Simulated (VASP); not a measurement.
As2Pb3 (an interface model), 5 atoms in the cell. The cell holds layers of an interface, 5 atoms: a = 3.565 Å, b = 3.565 Å, c = 24.000 Å, α = 90.00°, β = 90.00°, γ = 120.00°. 

```yaml
Program: VASP 6.6.1
Task: single point
Functional: revPBE
Dispersion: D3(BJ)
Potentials_or_basis: VASP PAW PBE potentials, release 64 (Pb_d, As)
Cutoff: 400 eV
k_mesh: 12 × 12 × 1
Occupations: methfessel-paxton, width 0.1 eV
Spin: no spin polarisation
Dipole_correction: yes
Further_INCAR_settings: ALGO = Normal; EDIFF = 1e-06; NBANDS = 34; NELMDL = -8
```

Potentials or basis: VASP PAW PBE potentials, release 64 (Pb_d, As).

The run is started by

```bash
$ cat potpaw_PBE.64/Pb_d/POTCAR potpaw_PBE.64/As/POTCAR > POTCAR
$ mpirun -np 1 vasp_std > vasp.out
```

Hardware: 1 thread of Intel Xeon 8481C, with other jobs on the host.

Problem. How long does it take, and how much memory?

Solution. Run time: 3.5 min on 1 thread of Intel Xeon 8481C (shared host), peak memory 0.34 GiB. Counts: scf iterations 26, k points 19.
